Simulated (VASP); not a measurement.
# Si4Ge2Ru (Cmcm) in VASP: further runs

Runs on Si4Ge2Ru. Level: PBE. Tasks: single point, relaxation of cell and atoms.

All numbers are computed with VASP 6.6.1; they aren't measurements. Logs are shortened: lines on timing, memory, paths and dates and some standing lists are left out, and cuts for length are marked.

## Step 1: The cell of the first run

Symmetry: Cmcm, No. 63, orthorhombic system. Conventional cell: a = 7.100 Å, b = 8.190 Å, c = 7.743 Å, α = 90.00°, β = 90.00°, γ = 90.00°. Si (site symmetry m) has 1 Ru at 2.49 Å and 5 Si at 2.56 to 3.01 Å and 4 Ge at 2.64 to 2.81 Å within 3.3 Å. Within 3.4 Å of Si (site symmetry 2) lie 5 Si at 2.56 to 3.01 Å and 2 Ru at 2.58 Å and 4 Ge at 2.67 to 3.05 Å. Ge (site symmetry m) has 2 Ru at 2.57 to 3.04 Å and 8 Si at 2.64 to 3.05 Å and 1 Ge at 2.79 Å within 3.4 Å. Within 3.3 Å of Ru (site symmetry m2m) lie 6 Si at 2.49 to 2.58 Å and 4 Ge at 2.57 to 3.04 Å.

## Step 2: Single point, PBE

File INCAR:

```
  PREC = Accurate
  ENCUT = 500
  EDIFF = 1E-6
  ISMEAR = 0
  SIGMA = 0.2
  LREAL = False
  LASPH = True
  NELM = 120
  ALGO = Normal
  ISIF = 2
  LWAVE = False
  LCHARG = True
  GGA = PE
  LELF = True
  LVHAR = True
  NBANDS = 71
  GGA_COMPAT = False
```

File KPOINTS:

```
regular mesh
0
Gamma
  4 4 4
```

File POSCAR:

```
Si4Ge2Ru
1.0
    3.5501427166     -4.0950274849      0.0000000000
    3.5501427166      4.0950274849      0.0000000000
    0.0000000000      0.0000000000      7.7430072382
Si Ge Ru
8 4 2
Direct
    0.1805255235      0.8194744765      0.4778536485
    0.1805255235      0.8194744765      0.0221463515
    0.8194744765      0.1805255235      0.5221463515
    0.8194744765      0.1805255235      0.9778536485
    0.7071620355      0.7071620355      0.5000000000
    0.7071620355      0.7071620355      0.0000000000
    0.2928379645      0.2928379645      0.5000000000
    0.2928379645      0.2928379645      0.0000000000
    0.4720799040      0.9214779527      0.7500000000
    0.0785220473      0.5279200960      0.7500000000
    0.9214779527      0.4720799040      0.2500000000
    0.5279200960      0.0785220473      0.2500000000
    0.3951801964      0.6048198036      0.2500000000
    0.6048198036      0.3951801964      0.7500000000
```

Potentials or basis: VASP PAW PBE potentials, release 64 (Si, Ge_d, Ru_pv).

Command:

```bash
$ cat potpaw_PBE.64/Si/POTCAR potpaw_PBE.64/Ge_d/POTCAR potpaw_PBE.64/Ru_pv/POTCAR > POTCAR
$ mpirun -np 1 vasp_std > vasp.out
```

OUTCAR:

```text
PREC = Accurate
   ENCUT = 500
   EDIFF = 1E-6
   ISMEAR = 0
   LREAL = False
   LASPH = True
   NELM = 120
   ISIF = 2
   GGA = PE

 ion  position               nearest neighbor table
   1  0.181  0.819  0.478-  13 2.49   7 2.56   5 2.56  10 2.64   9 2.64  12 2.81  11 2.81   3 2.98
                             5 3.01   7 3.01
   2  0.181  0.819  0.022-  13 2.49   8 2.56   6 2.56  10 2.64   9 2.64  12 2.81  11 2.81   4 2.98
                             6 3.01   8 3.01
   3  0.819  0.181  0.522-  14 2.49   7 2.56   5 2.56  12 2.64  11 2.64  10 2.81   9 2.81   1 2.98
                             5 3.01   7 3.01
   4  0.819  0.181  0.978-  14 2.49   8 2.56   6 2.56  12 2.64  11 2.64  10 2.81   9 2.81   2 2.98
                             6 3.01   8 3.01
   5  0.707  0.707  0.500-   1 2.56   3 2.56  13 2.58  14 2.58   9 2.67  11 2.67   7 2.94   3 3.01
                             1 3.01
   6  0.707  0.707  0.000-   2 2.56   4 2.56  13 2.58  14 2.58   9 2.67  11 2.67   8 2.94   4 3.01
                             2 3.01
   7  0.293  0.293  0.500-   1 2.56   3 2.56  13 2.58  14 2.58  10 2.67  12 2.67   5 2.94   1 3.01
                             3 3.01
   8  0.293  0.293  0.000-   2 2.56   4 2.56  13 2.58  14 2.58  10 2.67  12 2.67   6 2.94   2 3.01
                             4 3.01
   9  0.472  0.921  0.750-  14 2.57   2 2.64   1 2.64   6 2.67   5 2.67  10 2.79   3 2.81   4 2.81
                            14 3.04
  10  0.079  0.528  0.750-  14 2.57   2 2.64   1 2.64   8 2.67   7 2.67   9 2.79   3 2.81   4 2.81
                            14 3.04
  11  0.921  0.472  0.250-  13 2.57   4 2.64   3 2.64   6 2.67   5 2.67  12 2.79   1 2.81   2 2.81
                            13 3.04
  12  0.528  0.079  0.250-  13 2.57   4 2.64   3 2.64   8 2.67   7 2.67  11 2.79   1 2.81   2 2.81
                            13 3.04
  13  0.395  0.605  0.250-   1 2.49   2 2.49  11 2.57  12 2.57   7 2.58   8 2.58   5 2.58   6 2.58
                            11 3.04  12 3.04
  14  0.605  0.395  0.750-   3 2.49   4 2.49   9 2.57  10 2.57   7 2.58   8 2.58   5 2.58   6 2.58
                             9 3.04  10 3.04

  LATTYP: Found a base centered orthorhombic cell.
 ALAT       =     7.1002854332
 B/A-ratio  =     1.1534824968
 C/A-ratio  =     1.0905205588

  Lattice vectors:

 A1 = (   3.5501427166,  -4.0950274849,   0.0000000000)
 A2 = (   3.5501427166,   4.0950274849,   0.0000000000)
 A3 = (   0.0000000000,   0.0000000000,   7.7430072382)

Analysis of symmetry for initial positions (statically):
=====================================================================
 Subroutine PRICEL returns:
 Original cell was already a primitive cell.

 Routine SETGRP: Setting up the symmetry group for a
 base centered orthorhombic supercell.

 Subroutine GETGRP returns: Found  8 space group operations
 (whereof  4 operations were pure point group operations)
 out of a pool of  8 trial point group operations.

The static configuration has the point symmetry C_2h.
 The point group associated with its full space group is D_2h.

Analysis of symmetry for dynamics (positions and initial velocities):
=====================================================================
 Subroutine PRICEL returns:
 Original cell was already a primitive cell.

 Routine SETGRP: Setting up the symmetry group for a
 base centered orthorhombic supercell.

 Subroutine GETGRP returns: Found  8 space group operations
 (whereof  4 operations were pure point group operations)
 out of a pool of  8 trial point group operations.

The dynamic configuration has the point symmetry C_2h.
 The point group associated with its full space group is D_2h.

 Subroutine INISYM returns: Found  8 space group operations
 (whereof  4 operations are pure point group operations),
 and found     1 'primitive' translations

----------------------------------------------------------------------------------------

                                     Primitive cell

  volume of cell :     225.1346

  direct lattice vectors                    reciprocal lattice vectors
[... 40 lines left out ...]
  energy-cutoff  :      500.00
  volume of cell :      225.13
 maximum number of plane-waves:      5748
   NGX = 19   NGY = 19   NGZ = 29

 number of electron     116.0000040 magnetization

 Free energy of the ion-electron system (eV)
  ---------------------------------------------------
  ext. energy  EPLUGINS =         0.00000000
  ---------------------------------------------------
  free energy    TOTEN  =       -78.30136593 eV

  energy without entropy =      -78.18554077  energy(sigma->0) =      -78.24345335

 E-fermi :   9.0088     XC(G=0): -11.3297

 val. band max:        8.9865788945   @ k =  -0.2500   0.2500   0.2500
 cond. band min:       9.0731403977   @ k =   0.2500   0.2500   0.0000
 fundamental gap:      0.0865615032
 Fermi energy:         9.0087642901

 k-point     1 :       0.0000    0.0000    0.0000
  band No.  band energies     occupation
      1     -33.9125      2.00000
      2     -33.9089      2.00000
      3     -33.7888      2.00000
      4     -33.7883      2.00000
      5     -33.7783      2.00000
      6     -33.7779      2.00000
[... 62 lines left out ...]
     69      11.6236      0.00000
     70      11.9951      0.00000

 k-point     2 :       0.2500    0.0000    0.0000
  band No.  band energies     occupation
      1     -33.9125      2.00000
      2     -33.9089      2.00000
      3     -33.7889      2.00000
      4     -33.7884      2.00000
      5     -33.7784      2.00000
      6     -33.7780      2.00000
[... 1376 lines left out ...]
     69      12.4219      0.00000
     70      12.4220      0.00000

 k-point    21 :       0.5000    0.5000    0.5000
  band No.  band energies     occupation
      1     -33.9107      2.00000
      2     -33.9107      2.00000
      3     -33.7889      2.00000
      4     -33.7889      2.00000
      5     -33.7784      2.00000
      6     -33.7784      2.00000
[... 62 lines left out ...]
     69      12.1726      0.00000
     70      12.1748      0.00000
 [bands above 70 left out]

------------------------ aborting loop because EDIFF is reached ----------------------------------------

  FORCE on cell =-STRESS in cart. coord.  units (eV):
  Direction    XX          YY          ZZ          XY          YZ          ZX
  --------------------------------------------------------------------------------------
  -------------------------------------------------------------------------------------
  Total       -0.2224267      0.6080189     -0.1234032      0.0000000     -0.0000000      0.0000000
  in kB       -1.5829060      4.3269849     -0.8782029      0.0000000     -0.0000000      0.0000000
  external PRESSURE =       0.6219587 kB  Pullay stress =       0.0000000 kB

 VOLUME and BASIS-vectors are now :
 -----------------------------------------------------------------------------
  energy-cutoff  :      500.00
  volume of cell :      225.13
      direct lattice vectors                 reciprocal lattice vectors
     3.550142717 -4.095027485  0.000000000     0.140839408 -0.122099303  0.000000000
     3.550142717  4.095027485  0.000000000     0.140839408  0.122099303  0.000000000
     0.000000000  0.000000000  7.743007238     0.000000000  0.000000000  0.129148788

 POSITION                                       TOTAL-FORCE (eV/Angst)
 -----------------------------------------------------------------------------------
      3.55014      2.61651      3.70002         0.000000      0.017744     -0.032137
      3.55014      2.61651      0.17148         0.000000      0.017744      0.032137
      3.55014     -2.61651      4.04298         0.000000     -0.017744      0.032137
      3.55014     -2.61651      7.57153         0.000000     -0.017744     -0.032137
      5.02105      0.00000      3.87150        -0.018292      0.000000      0.000000
      5.02105      0.00000      0.00000        -0.018292      0.000000     -0.000000
      2.07923      0.00000      3.87150         0.018292      0.000000      0.000000
      2.07923      0.00000      0.00000         0.018292      0.000000      0.000000
      4.94733      1.84030      5.80726         0.013733     -0.028758      0.000000
      2.15296      1.84030      5.80726        -0.013733     -0.028758      0.000000
      4.94733     -1.84030      1.93575         0.013733      0.028758     -0.000000
      2.15296     -1.84030      1.93575        -0.013733      0.028758     -0.000000
      3.55014      0.85848      1.93575         0.000000     -0.075535      0.000000
      3.55014     -0.85848      5.80726         0.000000      0.075535      0.000000
 -----------------------------------------------------------------------------------
    total drift:                               -0.000000     -0.000000      0.000000

  FREE ENERGIE OF THE ION-ELECTRON SYSTEM (eV)
  ---------------------------------------------------
  free  energy   TOTEN  =       -78.3013659286 eV

  energy  without entropy=      -78.1855407656  energy(sigma->0) =      -78.24345335
```

It took 8.6 min on 1 thread of Oxide Virtual Turin-like, shared host; peak memory 0.4 GiB.

Results:

* Free energy: -78.3014 eV
* Pressure: 0.1 GPa
* Largest force: 0.076 eV/Å
* Band gap on the k mesh: zero (bands 58 and 59 overlap by 0.23 eV)

Forces on the atoms (eV/Å):
```
Si   0.000  0.018 -0.032
Si   0.000  0.018  0.032
Si   0.000 -0.018  0.032
Si   0.000 -0.018 -0.032
Si  -0.018  0.000  0.000
Si  -0.018  0.000  0.000
Si   0.018  0.000  0.000
Si   0.018  0.000  0.000
Ge   0.014 -0.029  0.000
Ge  -0.014 -0.029  0.000
Ge   0.014  0.029  0.000
Ge  -0.014  0.029  0.000
Ru   0.000 -0.076  0.000
Ru   0.000  0.076  0.000
```

Stress tensor (GPa, compression positive):
```
-0.16  0.00  0.00
 0.00  0.43  0.00
 0.00  0.00 -0.09
```

## Step 3: Relaxation of cell and atoms, PBE

This run uses another cell than the first one, of 15.28 Å³/atom.

File INCAR:

```
SYSTEM = Si4Ge2Ru
PREC = Accurate ; ENCUT = 500
EDIFF = 1E-7 ; ISMEAR = 0
SIGMA = 0.2 ; LREAL = .False.
LASPH = .True. ; NELM = 120
ALGO = Normal ; ISIF = 3
LWAVE = .False. ; LCHARG = .False.
GGA = PE ; IBRION = 2
NSW = 36 ; EDIFFG = -0.08
GGA_COMPAT = .False. ; NELMIN = 4
```

File KPOINTS:

```
regular mesh
0
Gamma
  3 3 2
  0 0 0
```

File POSCAR:

```
Si4Ge2Ru
1.0
    3.7550000000     -3.2300000000      0.0000000000
    3.7550000000      3.2300000000      0.0000000000
    0.0000000000      0.0000000000      8.8200000000
Si Ge Ru
8 4 2
Direct
    0.1390000000      0.8610000000      0.4000000000
    0.1390000000      0.8610000000      0.1000000000
    0.8610000000      0.1390000000      0.6000000000
    0.8610000000      0.1390000000      0.9000000000
    0.3960000000      0.9680000000      0.7500000000
    0.0320000000      0.6040000000      0.7500000000
    0.9680000000      0.3960000000      0.2500000000
    0.6040000000      0.0320000000      0.2500000000
    0.6740000000      0.6740000000      0.5000000000
    0.6740000000      0.6740000000      0.0000000000
    0.3260000000      0.3260000000      0.5000000000
    0.3260000000      0.3260000000      0.0000000000
    0.4570000000      0.5430000000      0.2500000000
    0.5430000000      0.4570000000      0.7500000000
```

Potentials or basis: VASP PAW PBE potentials, release 64 (Si, Ge_d, Ru_pv).

Command:

```bash
$ cat potpaw_PBE.64/Si/POTCAR potpaw_PBE.64/Ge_d/POTCAR potpaw_PBE.64/Ru_pv/POTCAR > POTCAR
$ mpirun -np 1 vasp_std > vasp.out
```

It took 72 min on 1 thread of Oxide Virtual Turin-like, shared host; peak memory 0.28 GiB.

The run converged. Its results:

| Property | Result |
| --- | --- |
| Free energy | -77.9338 eV |
| Relaxed volume | 15.81 Å³/atom |
| Relaxed cell | a = 4.924 Å, b = 4.924 Å, c = 9.608 Å, α = 90.00°, β = 90.00°, γ = 71.81° |
| Space group after relaxing (to 0.1 Å) | Cmcm (No. 63) |
| Energy gained by relaxing | 253.9 meV/atom |
| Ionic steps | 33 |
| Pressure after relaxing | -0.5 GPa |
| Largest force after relaxing | 0.050 eV/Å |
| Band gap on the k mesh | zero (bands 58 and 59 overlap by 0.44 eV) |

Forces in eV/Å, atoms in the order of the input:
```
Si   0.000  0.012 -0.016
Si   0.000  0.012  0.016
Si   0.000 -0.012  0.016
Si   0.000 -0.012 -0.016
Si  -0.031  0.013  0.000
Si   0.031  0.013  0.000
Si  -0.031 -0.013  0.000
Si   0.031 -0.013  0.000
Ge   0.041  0.000  0.000
Ge   0.041  0.000  0.000
Ge  -0.041  0.000  0.000
Ge  -0.041  0.000  0.000
Ru   0.000  0.050  0.000
Ru   0.000 -0.050  0.000
```

Stress tensor (GPa, compression positive):
```
-0.79  0.00  0.00
 0.00 -0.51  0.00
 0.00  0.00 -0.23
```

The path:
```csv
step,energy change (eV),largest force (eV/Å),pressure (GPa),volume (Å³)
1,0.0000,1.6913,8.13,213.95
2,-0.7763,0.5708,-5.46,238.77
3,-0.8420,0.5957,-2.99,232.87
4,-1.2322,0.7156,-1.55,228.14
5,-1.7063,1.3109,5.40,213.50
6,-1.7170,1.2586,3.59,216.49
7,-1.9258,1.1650,3.17,216.78
8,-2.1679,0.9138,3.19,217.29
9,-2.3675,0.8505,1.16,220.55
10,-2.5811,0.6634,-3.81,230.42
11,-2.7569,0.5384,-2.81,228.11
12,-2.9065,0.7726,0.43,222.33
13,-2.9133,0.6648,-0.24,223.40
14,-3.0046,0.5333,0.12,222.29
15,-3.0996,0.7853,1.51,219.20
16,-3.1608,0.6626,0.74,220.17
17,-3.2179,0.5642,-0.76,222.33
18,-3.2625,0.4391,-0.35,221.39
19,-3.3107,0.3148,0.76,219.16
20,-3.3329,0.2254,0.14,220.57
21,-3.3397,0.2174,-0.41,221.89
22,-3.3577,0.1968,-0.29,221.67
23,-3.3874,0.2607,0.12,221.04
24,-3.4047,0.1544,0.02,221.05
25,-3.4339,0.2866,-0.29,221.10
26,-3.4356,0.4099,-0.37,221.11
27,-3.4474,0.4303,-0.28,220.86
28,-3.4773,0.4863,0.01,220.11
29,-3.4935,0.5627,0.79,218.57
30,-3.5176,0.4349,0.72,218.77
31,-3.5333,0.2947,0.66,219.09
32,-3.5453,0.2221,0.30,219.76
33,-3.5551,0.0500,-0.51,221.35
```

Final structure:
```
Si Ge Ru
1.0
     3.98869   -2.88786    0.00000
     3.98869    2.88786    0.00000
     0.00000    0.00000    9.60817
Si Ge Ru
8 4 2
Cartesian
  3.9887 2.8131 3.6399
  3.9887 2.8131 1.1642
  3.9887 -2.8131 5.9683
  3.9887 -2.8131 8.4440
  5.5245 1.4064 7.2061
  2.4529 1.4064 7.2061
  5.5245 -1.4064 2.4020
  2.4529 -1.4064 2.4020
  5.3611 0.0000 4.8041
  5.3611 0.0000 0.0000
  2.6163 0.0000 4.8041
  2.6163 0.0000 0.0000
  3.9887 0.7192 2.4020
  3.9887 -0.7192 7.2061
```

Levels at points of the mesh, in eV from the Fermi level:
```csv
k point,band 54,band 55,band 56,band 57,band 58,band 59,band 60,band 61,band 62,band 63
"(0.00, 0.00, 0.00)",-1.59,-1.58,-1.53,-1.29,-0.99,-0.16,-0.07,0.22,0.75,0.93
"(0.00, 0.00, 0.50)",-1.96,-1.96,-1.96,-1.17,-1.17,-0.15,-0.15,0.92,0.92,1.01
```

Caveat: the k points lie up to 0.45 Å⁻¹ apart in the final cell; the relaxation stopped at a loose force limit of 0.08 eV/Å, so its end isn't a converged minimum.

## Step 4: Single point, PBE

This run uses another cell than the first one, of 16.39 Å³/atom.

File INCAR:

```
PREC = Accurate ; ENCUT = 500
EDIFF = 1E-6 ; ISMEAR = 0
SIGMA = 0.2 ; LREAL = False
LASPH = True ; NELM = 120
ALGO = Normal ; ISIF = 2
LWAVE = False ; LCHARG = False
GGA = PE ; NBANDS = 71
GGA_COMPAT = False
```

File KPOINTS:

```
regular mesh
0
Gamma
  4 4 4
```

File POSCAR:

```
Si4Ge2Ru
1.0
    3.9928440621     -3.9699942565      0.0000000000
   -3.9928440621     -3.9699942565      0.0000000000
    0.0000000000      0.0000000000     -7.2367349544
Si Ge Ru
8 4 2
Direct
    0.4753247545      0.9414959116      0.2500000000
    0.9414959116      0.4753247545      0.2500000000
    0.0585040884      0.5246752455      0.7500000000
    0.5246752455      0.0585040884      0.7500000000
    0.6616036657      0.3383963343      0.5000000000
    0.6616036657      0.3383963343      0.0000000000
    0.3383963343      0.6616036657      0.5000000000
    0.3383963343      0.6616036657      0.0000000000
    0.1603502792      0.1603502792      0.5269566786
    0.1603502792      0.1603502792      0.9730433214
    0.8396497208      0.8396497208      0.4730433214
    0.8396497208      0.8396497208      0.0269566786
    0.6451679308      0.6451679308      0.7500000000
    0.3548320692      0.3548320692      0.2500000000
```

Command:

```bash
$ cat potpaw_PBE.64/Si/POTCAR potpaw_PBE.64/Ge_d/POTCAR potpaw_PBE.64/Ru_pv/POTCAR > POTCAR
$ mpirun -np 1 vasp_std > vasp.out
```

Wall time 6.1 min (1 thread of Oxide Virtual Turin-like, shared host); peak memory 0.41 GiB.

It converged, with:

| Property | Result |
| --- | --- |
| Free energy | -79.2167 eV |
| Pressure | 0.0 GPa |
| Largest force | 0.036 eV/Å |
| Band gap on the k mesh | zero (bands 58 and 59 overlap by 0.92 eV) |

Forces on the atoms (eV/Å):
```
Si  -0.032  0.003  0.000
Si   0.032  0.003  0.000
Si  -0.032 -0.003  0.000
Si   0.032 -0.003  0.000
Si   0.000  0.000  0.000
Si   0.000  0.000  0.000
Si   0.000  0.000  0.000
Si   0.000  0.000  0.000
Ge   0.000  0.034 -0.014
Ge   0.000  0.034  0.014
Ge   0.000 -0.034  0.014
Ge   0.000 -0.034 -0.014
Ru   0.000  0.000  0.000
Ru   0.000  0.000  0.000
```

Stress tensor (GPa, compression positive):
```
 0.76  0.00  0.00
 0.00 -0.10  0.00
 0.00  0.00 -0.52
```

Levels at points of the mesh, in eV from the Fermi level:
```
           k point  band 54  band 55  band 56  band 57  band 58  band 59  band 60  band 61  band 62  band 63
(0.00, 0.00, 0.00)    -1.88    -1.41    -1.16    -0.93    -0.56    -0.50     0.46     0.56     1.40     1.93
(0.50, 0.00, 0.00)    -1.50    -0.96    -0.67    -0.55    -0.50    -0.34     1.09     1.38     2.05     2.34
(0.50, 0.50, 0.00)    -0.80    -0.68    -0.65    -0.03     0.01     0.18     0.60     0.65     0.66     1.09
(0.00, 0.00, 0.50)    -1.77    -1.48    -1.48    -0.77    -0.77    -0.44    -0.44     0.85     0.85     2.29
(0.50, 0.00, 0.50)    -0.92    -0.81    -0.81    -0.08    -0.08     0.07     0.07     0.79     0.79     2.14
(0.50, 0.50, 0.50)    -1.52    -0.37    -0.37    -0.24    -0.24    -0.21    -0.21     1.54     1.54     1.60
```

## Step 5: Summary

```csv
task,cell,k mesh,gap on the mesh (eV),pressure (GPa),largest force (eV/Å)
single point,"a = 5.420, b = 5.420, c = 7.743 Å, angles 90.0, 90.0, 98.2°, 14 atoms, atomic positions A",4 × 4 × 4,none,0.1,0.08
relaxation of cell and atoms,"relaxed from a = 4.953, b = 4.953, c = 8.820 Å, angles 90.0, 90.0, 81.4°, 14 atoms, atomic positions B",3 × 3 × 2,none,-0.5,0.05
single point,"a = 5.631, b = 5.631, c = 7.237 Å, angles 90.0, 90.0, 90.3°, 14 atoms, atomic positions C",4 × 4 × 4,none,0.0,0.04
```

Alike in all rows: level PBE; potentials or basis VASP PAW PBE potentials, release 64 (Si, Ge_d, Ru_pv); no spin polarisation; cutoff (eV) 500; smearing gaussian 0.2 eV.

Caveats: some runs use coarse meshes; the relaxation stopped at a loose force limit of 0.08 eV/Å, so its end isn't a converged minimum (at least some runs).

Absolute energies hang on the potentials; compare differences alone.

The gap in the log of VASP goes by the Fermi energy; the results here count the filled bands.